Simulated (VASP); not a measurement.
Input of a VASP 6.6.1 run:

INCAR

```
SYSTEM = Pt
AGGAC = 1.0 ; AGGAX = 1.0
ALDAC = 0.0 ; ALDAX = 1.0
ALGO = Normal ; EDIFF = 1E-7
EDIFFG = -0.02 ; ENCUT = 500
GGA = B5 ; GGA_COMPAT = .False.
IBRION = 2 ; ISIF = 3
ISMEAR = -1 ; IVDW = 12
LASPH = .True. ; LCHARG = .False.
LREAL = .False. ; LWAVE = .False.
NELM = 120 ; NELMIN = 4
NSW = 50 ; PREC = Accurate
SIGMA = 0.1 ; VDW_A1 = 0.4298
VDW_A2 = 4.2359 ; VDW_S6 = 1.0
VDW_S8 = 2.6996
```

KPOINTS

```
k-points
0
Gamma
  13 13 13
  0 0 0
```

The input POSCAR:

```
Pt
1.0
   -1.5842200000      1.5842200000      1.5842200000
    1.5842200000     -1.5842200000      1.5842200000
    1.5842200000      1.5842200000     -1.5842200000
Pt
1
Direct
    0.0000000000      0.0000000000      0.0000000000
```

Potentials or basis: VASP PAW PBE potentials, release 64 (Pt).

The run is started by

```console
$ cat potpaw_PBE.64/Pt/POTCAR > POTCAR
$ mpirun -np 1 vasp_std > vasp.out
```

**Question.** What does it give for the band gap on the k mesh?

**Answer.** Zero (bands 5 and 6 overlap by 2.12 eV).

**Question.** Estimate the space group after relaxing (to 0.1 Å).

**Answer.** Im-3m (No. 229).

**Question.** Estimate the relaxed cell.

**Answer.** a = 2.729 Å, b = 2.729 Å, c = 2.729 Å, α = 109.47°, β = 109.47°, γ = 109.47°.

**Question.** What does it give for the dispersion energy per atom?

**Answer.** -1.742 eV.

Final structure:
```cif
data_structure
_symmetry_space_group_name_H-M 'P 1'
_symmetry_Int_Tables_number 1
_cell_length_a 2.7294
_cell_length_b 2.7294
_cell_length_c 2.7294
_cell_angle_alpha 109.471
_cell_angle_beta 109.471
_cell_angle_gamma 109.471
_cell_volume 15.65
loop_
_atom_site_label
_atom_site_type_symbol
_atom_site_fract_x
_atom_site_fract_y
_atom_site_fract_z
_atom_site_occupancy
Pt1 Pt 0.00000 0.00000 0.00000 1
```

Caveat: spin-orbit coupling is left out, which moves the levels of the heavy elements.

Timing: the BLYP+D3(BJ) cell relaxation behind this took 58 s of wall time on one MPI rank of AMD EPYC 7R13. The host was shared with other jobs.
